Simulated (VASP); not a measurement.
The system is La.

```
La
1.0
     3.38780    0.00000    0.00000
    -1.69390    2.93392    0.00000
     0.00000    0.00000    3.34551
La
1
Direct
  0.00000 0.00000 0.00000
```

This isn't the form of La at room conditions, which is double hcp.

Base run:

```yaml
Program: VASP 6.6.1
Functional: PBE
Potentials_or_basis: VASP PAW PBE potentials, release 64 (La)
Cutoff: 500 eV
k_mesh: 12 × 12 × 11
Occupations: fermi-dirac, width 0.08 eV
Spin: no spin polarisation
```

Its results: band gap on the k mesh zero (an odd number of electrons rules out a gap without spin polarisation); pressure 3.1 GPa.

Task: The run is repeated on the same cell with these changes: functional from PBE to RPBE; dispersion from none to D3(BJ). What comes out?

Result: Band gap on the k mesh zero (an odd number of electrons rules out a gap without spin polarisation); pressure -18.4 GPa.

Several settings changed at once.

Caveats: spin-orbit coupling is left out, which moves the levels of the heavy elements; the cell stands under pressure (at least some runs); three body term missing (at least some runs); the cell stands under tension (at least some runs); the dispersion term is far too large for a dense solid, which distorts pressure and volume (at least some runs); the PAW data sets were made with another functional, which shifts forces and pressure a little (at least some runs).

Wall times: PBE single point, 21 s; RPBE+D3(BJ) single point, 25 s. They ran on one MPI rank of Intel Xeon 8481C. Launch command: `mpirun -np 1 vasp_std > vasp.out`. The times give a sense of scale, and aren't a controlled comparison. The hosts were shared with other jobs.
